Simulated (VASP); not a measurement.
A run of VASP 6.6.1 is set up as follows.

INCAR

```
SYSTEM = Cu
PREC = Accurate
ENCUT = 600
EDIFF = 1E-6
ISMEAR = 0
SIGMA = 0.1
LREAL = .FALSE.
LASPH = .TRUE.
NELM = 120
ALGO = Normal
ISIF = 2
LWAVE = .FALSE.
LCHARG = .FALSE.
NBANDS = 12
GGA_COMPAT = .FALSE.
```

Contents of KPOINTS:

```
Automatic mesh
0
G
  20 20 20
  0 0 0
```

Contents of POSCAR:

```
Cu
1.0
    0.0000000000      1.7589678506      1.7589678506
    1.7589678506      0.0000000000      1.7589678506
    1.7589678506      1.7589678506      0.0000000000
Cu
1
Direct
    0.0000000000      0.0000000000      0.0000000000
```

Potentials or basis: VASP PAW LDA potentials, release 64 (Cu).

Launch:

```bash
$ cat potpaw_LDA.64/Cu/POTCAR > POTCAR
$ mpirun -np 1 vasp_std > vasp.out
```

(1) What does it give for the pressure?

(2) What does it give for the band gap on the k mesh?

Answers

(1) 1.0 GPa.

(2) zero (an odd number of electrons rules out a gap without spin polarisation).

Cost: the LDA single point behind this took 27 s (wall time) on one MPI rank of Intel Xeon (Emerald Rapids). The host was shared with other jobs.
